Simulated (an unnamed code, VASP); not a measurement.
**Two plane-wave programs on AlB2N3**

```
Al B N
1.0
     0.00000    4.70557    0.00000
     4.07521   -2.35278    0.00000
     0.00000    0.00000   -6.76736
Al B N
2 4 6
Direct
  0.18437 0.00000 0.75000
  0.81563 0.00000 0.25000
  0.51444 0.66475 0.75000
  0.84968 0.33525 0.75000
  0.15032 0.66475 0.25000
  0.48556 0.33525 0.25000
  0.43529 0.61790 0.25000
  0.19876 0.00000 0.25000
  0.81739 0.38210 0.25000
  0.18261 0.61790 0.75000
  0.80124 0.00000 0.75000
  0.56471 0.38210 0.75000
```

Alike in both runs: task single point; functional PBE; k mesh 3 × 3 × 2; occupations gaussian, width 0.1 eV; no spin polarisation.

```csv
,VASP,unnamed code
version,VASP 6.6.1,unnamed code
potentials or method,"VASP PAW PBE potentials, release 64 (Al, B, N)","scalar-relativistic, plane waves, PAW"
plane-wave cutoff (eV),520,420
valence electrons in the cell,48,48
```

The unnamed code gave:

```
gap on the k mesh at the Fermi level (eV)                     : 3.54
least direct gap on the mesh (eV)                             : 3.55
pressure (GPa)                                                : 0.0
traceless stress, the component that is largest in VASP (GPa) : -0.09
rms of the force components (eV/Å)                            : 0.002
```

Problem. Which values does VASP return?

Solution. gap on the k mesh at the Fermi level (eV): 3.54; least direct gap on the mesh (eV): 3.56; pressure (GPa): 0.0; traceless stress, the component that is largest in VASP (GPa): -0.16; rms of the force components (eV/Å): 0.006.

Atom by atom the forces differ by 0.006 eV/Å (rms over components).

The k mesh is coarse, so the values compare programs but aren't converged.

Time and hardware:

- unnamed code: 2.8 s of wall time on 1 thread of an Arm Neoverse V1, started by `dft run input.yaml --threads 1 --pin off --max-ram 2560MiB --backend cpu --events-out ev --progress --plain --runs-dir out`.

Each time is that of a single run on a shared host, so it is rough. A run may also have computed things that aren't shown. The unnamed code was a development build.
